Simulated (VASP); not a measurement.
Runs of VASP 6.6.1 on Co. The structure is that of space group P6_3/mmc (No. 194), or close to it. The cells are those of the table. 

```csv
cell,k mesh,cutoff (eV),smearing,gap on the mesh (eV),pressure (GPa),moment (μB)
"a = 2.472, b = 2.472, c = 4.027 Å, angles 90.0, 90.0, 120.0°, 2 atoms",15 × 15 × 8,520,gaussian 0.6 eV,none,1.0,(a)
"a = 2.472, b = 2.472, c = 4.027 Å, angles 90.0, 90.0, 120.0°, 2 atoms",15 × 15 × 8,520,fermi-dirac 0.1 eV,none,-0.9,(c)
"a = 2.472, b = 2.472, c = 4.027 Å, angles 90.0, 90.0, 120.0°, 2 atoms",15 × 15 × 8,520,fermi-dirac 0.2 eV,none,0.4,(b)
"a = 2.472, b = 2.472, c = 4.027 Å, angles 90.0, 90.0, 120.0°, 2 atoms",15 × 15 × 8,520,gaussian 0.3 eV,none,-0.7,3.45
"a = 2.472, b = 2.472, c = 4.027 Å, angles 90.0, 90.0, 120.0°, 2 atoms",15 × 15 × 8,520,fermi-dirac 0.03 eV,none,-1.8,(d)
"a = 2.471, b = 2.471, c = 4.027 Å, angles 90.0, 90.0, 120.0°, 2 atoms",14 × 14 × 8,660,fermi-dirac 0.05 eV,none,-0.1,3.55
"a = 2.472, b = 2.472, c = 4.027 Å, angles 90.0, 90.0, 120.0°, 2 atoms",15 × 15 × 8,520,gaussian 0.1 eV,none,-1.7,3.39
"a = 2.472, b = 2.472, c = 4.027 Å, angles 90.0, 90.0, 120.0°, 2 atoms",15 × 15 × 8,520,fermi-dirac 0.3 eV,none,2.0,3.47
```

Alike in all rows: task single point; level r2SCAN; potentials or basis VASP PAW PBE potentials, release 64 (Co); spin collinear, ferromagnetic start.

**Question.** Fill in the values left out.

**Answer.** (a) 3.50; (b) 3.48; (c) 3.44; (d) 3.38.

Caveats: the PAW data sets were made with another functional, which shifts forces and pressure a little; so wide a smearing shifts energies and pressures (at least some runs).

A gap of «none» marks levels without a gap at the run's occupations.

Cost: 8 timed runs behind this (r2SCAN single point; inputs of 2 atoms) took 3 to 7.5 min of wall time each (median 4.6 min), on one MPI rank of Intel Xeon 8481C or virtual AMD Turin. Launch command: `mpirun -np 1 vasp_std > vasp.out`. The hosts were shared, so the times are rough.
